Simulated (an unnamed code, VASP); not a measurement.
One calculation of Ta3TiGe8, two programs

```
CELL_PARAMETERS angstrom
-5.04543 0.00000 0.00000
2.52271 -4.44935 0.00000
0.00000 0.00000 8.76971
ATOMIC_POSITIONS crystal
Ti 0.00000 0.00000 0.50000
Ta 0.00000 0.50000 0.74904
Ta 0.50000 0.50000 0.25096
Ta 0.50000 0.00000 0.00000
Ge 0.00000 0.50000 0.09065
Ge 0.50000 0.50000 0.58503
Ge 0.00000 0.00000 0.16079
Ge 0.50000 0.00000 0.65880
Ge 0.00000 0.00000 0.83921
Ge 0.50000 0.00000 0.34120
Ge 0.00000 0.50000 0.41497
Ge 0.50000 0.50000 0.90935
```

Alike in both runs: task single point; functional PBE; k mesh 6 × 6 × 4; occupations gaussian, width 0.2 eV; no spin polarisation.

|  | VASP | unnamed code |
| --- | --- | --- |
| version | VASP 6.6.1 | unnamed code |
| potentials or method | VASP PAW PBE potentials, release 64 (Ti_sv, Ta_pv, Ge_d), cutoff 500 eV | scalar-relativistic, plane waves, PAW |
| valence electrons in the cell | 157 | 163 |

The unnamed code gave:

| Property | Result |
| --- | --- |
| gap on the k mesh at the Fermi level (eV) | none |
| pressure (GPa) | 0.0 |
| traceless stress, the component that is largest in VASP (GPa) | 0.15 |
| rms of the force components (eV/Å) | 0.006 |

Task: Estimate VASP's values.

Result: gap on the k mesh at the Fermi level (eV): none; pressure (GPa): 0.0; traceless stress, the component that is largest in VASP (GPa): 0.18; rms of the force components (eV/Å): 0.006.

Atom by atom the forces differ by 0.001 eV/Å (rms over components). A gap of «none» marks a metal or a gap that the smearing closes. The functional is the same, so the differences come from potentials, cutoffs and numerics. VASP's potentials hold 157 valence electrons a cell and the unnamed code's 163, so a difference there can come from the potentials and not from the codes.

Spin-orbit coupling is off throughout.

Cost of the runs:

|  | VASP | unnamed code |
| --- | --- | --- |
| wall time | not given | 30 s |
| run on | 1 core | 4 threads |
| processor | Intel Xeon 8259CL | Intel Xeon at 2.5 GHz (Skylake/Cascade Lake) |
| launch command | `mpirun -np 1 vasp_std > vasp.out` | `dft run input.yaml --threads 4 --pin off --max-ram 8192MiB --backend cpu --events-out ev --progress --plain --runs-dir out` |

Each run was timed once on a shared host, so it is rough. A time includes anything else that the run computed. The unnamed code was a development build.
